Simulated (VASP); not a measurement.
In2O3:

```
In O
1.0
    -5.05850    5.05850    5.05850
     5.05850   -5.05850    5.05850
     5.05850    5.05850   -5.05850
In O
16 24
Cartesian
  2.5293 2.5293 2.5293
  -2.5293 2.5293 2.5293
  2.5293 -2.5293 2.5293
  2.5293 2.5293 -2.5293
  4.7176 0.0000 2.5293
  0.3409 0.0000 7.5878
  2.5293 4.7176 0.0000
  7.5878 0.3409 0.0000
  0.0000 2.5293 4.7176
  0.0000 7.5878 0.3409
  0.3409 5.0585 2.5293
  4.7176 5.0585 -2.5293
  2.5293 0.3409 5.0585
  -2.5293 4.7176 5.0585
  5.0585 2.5293 0.3409
  5.0585 -2.5293 4.7176
  3.9578 1.5762 3.8404
  6.1592 3.4823 3.8404
  -1.1007 3.4823 6.2766
  1.1007 1.5762 6.2766
  3.8404 3.9578 1.5762
  3.8404 6.1592 3.4823
  6.2766 -1.1007 3.4823
  6.2766 1.1007 1.5762
  1.5762 3.8404 3.9578
  3.4823 3.8404 6.1592
  3.4823 6.2766 -1.1007
  1.5762 6.2766 1.1007
  1.1007 3.4823 1.2181
  -1.1007 1.5762 1.2181
  6.1592 1.5762 -1.2181
  3.9578 3.4823 -1.2181
  1.2181 1.1007 3.4823
  1.2181 -1.1007 1.5762
  -1.2181 6.1592 1.5762
  -1.2181 3.9578 3.4823
  3.4823 1.2181 1.1007
  1.5762 1.2181 -1.1007
  1.5762 -1.2181 6.1592
  3.4823 -1.2181 3.9578
```

```yaml
Program: VASP 6.6.1
Task: relaxation of cell and atoms
Functional: PBE
Potentials_or_basis: VASP PAW PBE potentials, release 64 (In_d, O)
Cutoff: 600 eV
k_mesh: 2 × 2 × 2
Occupations: gaussian, width 0.01 eV
Spin: no spin polarisation
```

At the start: pressure 8.3 GPa; volume 12.94 Å³/atom.

Where does the relaxation end?

Over 15 steps the energy falls by 19.5 meV/atom and the volume is 13.63 Å³/atom (+5.3 %); space group Ia-3 (No. 206, to 0.1 Å) before and after.

The path:
| step | energy change (eV) | largest force (eV/Å) | pressure (GPa) | volume (Å³) |
| --- | --- | --- | --- | --- |
| 1 | 0.0000 | 0.3323 | 8.28 | 517.76 |
| 2 | -0.2241 | 0.2827 | -6.12 | 569.53 |
| 3 | -0.7058 | 0.2395 | -0.33 | 545.13 |
| 4 | -0.7059 | 0.2398 | -0.19 | 544.58 |
| 5 | -0.7524 | 0.1288 | -0.01 | 544.49 |
| 6 | -0.7676 | 0.0800 | 0.16 | 544.41 |
| 7 | -0.7751 | 0.0522 | -0.13 | 545.55 |
| 8 | -0.7769 | 0.0384 | -0.27 | 546.20 |
| 9 | -0.7771 | 0.0332 | -0.28 | 546.50 |
| 10 | -0.7791 | 0.0246 | 0.24 | 544.67 |
| 11 | -0.7795 | 0.0228 | 0.08 | 545.16 |
| 12 | -0.7805 | 0.0204 | 0.03 | 545.33 |
| 13 | -0.7809 | 0.0268 | -0.02 | 545.49 |
| 14 | -0.7809 | 0.0289 | -0.03 | 545.55 |
| 15 | -0.7813 | 0.0041 | 0.03 | 545.33 |

Final structure:
```xyz
40
Lattice="-5.1467 5.1467 5.1467 5.1467 -5.1467 5.1467 5.1467 5.1467 -5.1467" Properties=species:S:1:pos:R:3 pbc="T T T"
In    2.5734    2.5734    2.5734
In    2.5734   -2.5734    7.7201
In   -2.5734    2.5734    7.7201
In    2.5734    2.5734    7.7201
In    4.7981    0.0000    2.5734
In    0.3487    0.0000    7.7201
In    2.5734    4.7981    0.0000
In    7.7201    0.3487    0.0000
In    0.0000    2.5734    4.7981
In    0.0000    7.7201    0.3487
In    0.3487    5.1467    2.5734
In    4.7981    5.1467   -2.5734
In    2.5734    0.3487    5.1467
In   -2.5734    4.7981    5.1467
In    5.1467    2.5734    0.3487
In    5.1467   -2.5734    4.7981
O     4.0115    1.5909    3.9364
O     6.2820    3.5558    3.9364
O    -1.1352    3.5558    6.3571
O     1.1352    1.5909    6.3571
O     3.9364    4.0115    1.5909
O     3.9364    6.2820    3.5558
O     6.3571   -1.1352    3.5558
O     6.3571    1.1352    1.5909
O     1.5909    3.9364    4.0115
O     3.5558    3.9364    6.2820
O     3.5558    6.3571   -1.1352
O     1.5909    6.3571    1.1352
O     1.1352    3.5558    1.2104
O    -1.1352    1.5909    1.2104
O     6.2820    1.5909   -1.2104
O     4.0115    3.5558   -1.2104
O     1.2104    1.1352    3.5558
O     1.2104   -1.1352    1.5909
O    -1.2104    6.2820    1.5909
O    -1.2104    4.0115    3.5558
O     3.5558    1.2104    1.1352
O     1.5909    1.2104   -1.1352
O     1.5909   -1.2104    6.2820
O     3.5558   -1.2104    4.0115
```

Caveat: the k points lie up to 0.43 Å⁻¹ apart in the final cell.

The PBE cell relaxation behind this (40 atoms in its input) took 26 min (wall time) on one NVIDIA H100 GPU, with one MPI rank of AMD EPYC 7R13 (Zen 3). Command: `mpirun -np 1 vasp_std > vasp.out`. The host and GPU were shared with other jobs.
